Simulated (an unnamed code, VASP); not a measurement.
# One calculation of TiSi6Mo, two programs

INCAR

```
PREC = Accurate
ENCUT = 520
EDIFF = 1E-6
ISMEAR = 0
SIGMA = 0.1
LREAL = False
LASPH = True
NELM = 150
ALGO = Fast
ISIF = 2
LWAVE = False
LCHARG = False
ISPIN = 2
MAGMOM = 1 0 0 0 0 0 0 1
LORBIT = 11
LMAXMIX = 4
GGA = PE
NBANDS = 39
```

KPOINTS

```
Automatic mesh
0
Gamma
  6 6 6
```

POSCAR

```
TiSi6Mo
1.0
    3.7094920272      2.1416762205      2.4975719919
   -3.7094920272      2.1416762205      2.4975719919
    0.0000000000     -4.2833524409      2.4975719919
Ti Si Mo
1 6 1
Direct
    0.7125965349      0.7125965349      0.7125965349
    0.9020417815      0.2291517242      0.5697483443
    0.5697483443      0.9020417815      0.2291517242
    0.2291517242      0.5697483443      0.9020417815
    0.5697483443      0.2291517242      0.9020417815
    0.2291517242      0.9020417815      0.5697483443
    0.9020417815      0.5697483443      0.2291517242
    0.1014258853      0.1014258853      0.1014258853
```

Input for the unnamed code:

```yaml
crystal:
  lattice:
    - [3.7094920272, 2.1416762205, 2.4975719919]
    - [-3.7094920272, 2.1416762205, 2.4975719919]
    - [0.0, -4.2833524409, 2.4975719919]
  atoms:
    - { symbol: Ti, position: [0.7125965349, 0.7125965349, 0.7125965349], spin: 1.0 }
    - { symbol: Si, position: [0.9020417815, 0.2291517242, 0.5697483443] }
    - { symbol: Si, position: [0.5697483443, 0.9020417815, 0.2291517242] }
    - { symbol: Si, position: [0.2291517242, 0.5697483443, 0.9020417815] }
    - { symbol: Si, position: [0.5697483443, 0.2291517242, 0.9020417815] }
    - { symbol: Si, position: [0.2291517242, 0.9020417815, 0.5697483443] }
    - { symbol: Si, position: [0.9020417815, 0.5697483443, 0.2291517242] }
    - { symbol: Mo, position: [0.1014258853, 0.1014258853, 0.1014258853], spin: 1.0 }
basis:
  ecutwfc: 420
kpoints:
  mp_grid: { grid: [6, 6, 6] }
hamiltonian:
  xc: pbe
scf:
  occupations: { method: gaussian, width: 0.1 }
  lower_state_search: "off"
output:
  forces: true
  stress: true
  eigenvalues: true
  populations: true
magnetization:
  spin_polarized: true
```

Alike in both runs: task single point; functional PBE; k mesh 6 × 6 × 6; occupations gaussian, width 0.1 eV; collinear spin.

|  | VASP | unnamed code |
| --- | --- | --- |
| version | VASP 6.6.1 | unnamed code |
| potentials or method | VASP PAW PBE potentials, release 64 (Ti_sv, Si, Mo_sv) | scalar-relativistic, plane waves, PAW |
| plane-wave cutoff (eV) | 520 | 420 |
| valence electrons in the cell | 50 | 50 |

```tsv
	VASP	unnamed code	unnamed code less VASP
gap on the k mesh at the Fermi level (eV)	none	none	-
pressure (GPa)	0.2	0.3	+0.02
traceless stress, the component that is largest in VASP (GPa)	-0.13	-0.12	+0.017
rms of the force components (eV/Å)	0.060	0.061	+0.0008
net moment per atom (μB)	0.00	0.00	0.000
```

Atom by atom the forces differ by 0.002 eV/Å (rms over components). A gap of «none» marks a metal or a gap that the smearing closes. The unnamed code's warnings: seeded moment not kept.

Cost of the runs:

|  | unnamed code | VASP |
| --- | --- | --- |
| wall time | 53 s | not given |
| run on | 1 thread | 1 core |
| processor | Intel Xeon at 2.7 GHz | virtual AMD Turin |
| launch command | `dft run input.yaml --threads 1 --pin off --max-ram 2560MiB --backend cpu --events-out ev --progress --plain --runs-dir out` | `mpirun -np 1 vasp_std > vasp.out` |

Each time is that of a single run on a shared host, so it is rough. A time includes anything else that the run computed. The unnamed code was a development build.
